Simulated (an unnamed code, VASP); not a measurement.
# Two plane-wave programs on K3I2Br

```
K I Br
1.0
     4.82880    0.00000    0.00000
    -2.41440    4.18186    0.00000
     0.00000    0.00000   11.56804
K I Br
3 2 1
Cartesian
  0.0000 0.0000 5.7840
  0.0000 2.7879 1.7363
  2.4144 1.3940 9.8317
  0.0000 2.7879 7.8087
  2.4144 1.3940 3.7594
  0.0000 0.0000 0.0000
```

Alike in both runs: task relaxation of the atoms; functional LDA; k mesh 6 × 6 × 2; occupations gaussian, width 0.05 eV; no spin polarisation.

```csv
,VASP,unnamed code
version,VASP 6.6.1,unnamed code
potentials or method,"VASP PAW LDA potentials, release 64 (K_sv, I, Br)","scalar-relativistic, plane waves, PAW"
plane-wave cutoff (eV),520,420
valence electrons in the cell,48,68
```

```csv
,VASP,unnamed code,unnamed code less VASP
"gap on the k mesh at the Fermi level, each at its own relaxed structure (eV)",3.67,3.66,-0.008
```

LDA's correlation is that of Perdew and Zunger in VASP and of Perdew and Wang (1992) in the unnamed code. VASP's potentials hold 48 valence electrons a cell and the unnamed code's 68, so a difference there can come from the potentials and not from the codes. The unnamed code's warnings: stress scf threshold loose.

Spin-orbit coupling is off throughout. Noted on VASP's run: the relaxation stopped at its first step, so nothing moved.

Run times:

|  | VASP | unnamed code |
| --- | --- | --- |
| wall time | not given | 25 s |
| run on | 1 core | 1 thread |
| processor | Intel Xeon Platinum 8259CL (Skylake/Cascade Lake) | Intel Xeon at 2.7 GHz |
| launch command | `mpirun -np 1 vasp_std > vasp.out` | `dft run input.yaml --threads 1 --pin off --max-ram 2048MiB --backend cpu --events-out ev --progress --plain --runs-dir out` |

Each time is that of a single run on a host shared with other jobs, which can slow it. The unnamed code's time covers its whole relaxation, of 2 steps. The unnamed code was a development build.
